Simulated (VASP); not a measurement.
A run of VASP 6.6.1 is set up as follows.

POSCAR

```
NiSeO
1.0
    3.1420630988      0.0000000000      0.0000000000
   -1.5710315494      2.7211064638      0.0000000000
    0.0000000000      0.0000000000     28.9177926664
Ni O Se
1 1 1
Direct
    0.0000000000      0.0000000000      0.3173697240
    0.3333333333      0.6666666667      0.3465547862
    0.6666666667      0.3333333333      0.2697567120
```

The input INCAR.step1:

```
  ALGO = Normal
  DIPOL = 0.5 0.5 0.311
  EDIFF = 1E-4
  ENCUT = 520
  GGA = PE
  IDIPOL = 3
  ISMEAR = -1
  LASPH = True
  LCHARG = False
  LDIPOL = True
  LREAL = False
  LWAVE = True
  NBANDS = 18
  NELM = 80
  PREC = Accurate
  SIGMA = 0.02
```

Contents of INCAR.step2:

```
  ALGO = Normal
  DIPOL = 0.5 0.5 0.311
  EDIFF = 1E-6
  ENCUT = 520
  IDIPOL = 3
  ISIF = 2
  ISMEAR = -1
  ISTART = 1
  LASPH = True
  LCHARG = False
  LDIPOL = True
  LMIXTAU = True
  LREAL = False
  LWAVE = False
  METAGGA = R2SCAN
  NBANDS = 18
  NELM = 80
  PREC = Accurate
  SIGMA = 0.02
```

The input KPOINTS:

```
k-points
0
Gamma
  12 12 1
```

Potentials or basis: VASP PAW PBE potentials, release 64 (Ni, O, Se).

Command:

```console
$ cat potpaw_PBE.64/Ni/POTCAR potpaw_PBE.64/O/POTCAR potpaw_PBE.64/Se/POTCAR > POTCAR
$ cp INCAR.step1 INCAR
$ mpirun -np 1 vasp_std > vasp.out
$ cp INCAR.step2 INCAR
$ mpirun -np 1 vasp_std > vasp.out
```

Q: Predict the band gap on the k mesh.

A: 0.04 eV (least direct gap 0.83 eV).

Q: Estimate the largest force.

A: 0.070 eV/Å.

Forces on the atoms (eV/Å):
```
Ni   0.000  0.000  0.070
O    0.000  0.000 -0.005
Se   0.000  0.000 -0.065
```

Caveat: the PAW data sets were made with another functional, which shifts forces and pressure a little; the run has no spin polarisation. Spin polarisation is off, so any magnetic state and its effect on volume and gap are missing.

Time and hardware: a run of the r2SCAN single point behind this (3 atoms in its input) needed 2.8 min on one MPI rank of Intel Xeon 6975P-C (Granite Rapids). The host was shared with other jobs.
